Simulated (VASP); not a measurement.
The system is Sb.

```
CELL_PARAMETERS angstrom
3.08334 0.00000 0.00000
0.00000 3.08334 0.00000
0.00000 0.00000 3.08334
ATOMIC_POSITIONS crystal
Sb 0.00000 0.00000 0.00000
```

This isn't the form of Sb at room conditions, which is rhombohedral.

| Property | Result |
| --- | --- |
| Program | VASP 6.6.1 |
| Task | relaxation of cell and atoms |
| Functional | PBEsol |
| Potentials or basis | VASP PAW PBE potentials, release 64 (Sb) |
| Cutoff | 500 eV |
| k mesh | 14 × 14 × 14 |
| Occupations | gaussian, width 0.1 eV |
| Spin | no spin polarisation |

At the start: pressure -1.1 GPa; volume 29.31 Å³/atom.

Problem. Where does the relaxation end?

Solution. Over 3 steps the energy falls by 2.1 meV/atom and the volume is 28.75 Å³/atom (-1.9 %); space group Pm-3m (No. 221, to 0.1 Å) before and after.

Step by step:
| step | energy change (eV) | largest force (eV/Å) | pressure (GPa) | volume (Å³) |
| --- | --- | --- | --- | --- |
| 1 | 0.0000 | 0.0000 | -1.14 | 29.31 |
| 2 | -0.0014 | 0.0000 | 0.69 | 28.43 |
| 3 | -0.0021 | 0.0000 | 0.00 | 28.75 |

Final structure:
```
CELL_PARAMETERS angstrom
3.06337 0.00000 0.00000
0.00000 3.06337 0.00000
0.00000 0.00000 3.06337
ATOMIC_POSITIONS crystal
Sb 0.00000 0.00000 0.00000
```

Caveat: the PAW data sets were made with another functional, which shifts forces and pressure a little; an odd number of electrons without spin polarisation forces a metal; a magnetic or distorted state may lie lower.

Time and hardware: the PBEsol cell relaxation behind this took 22 s (wall time) on one MPI rank of Intel Xeon 8481C. Launch command: `mpirun -np 1 vasp_std > vasp.out`. The host was shared with other jobs, which can slow a run.
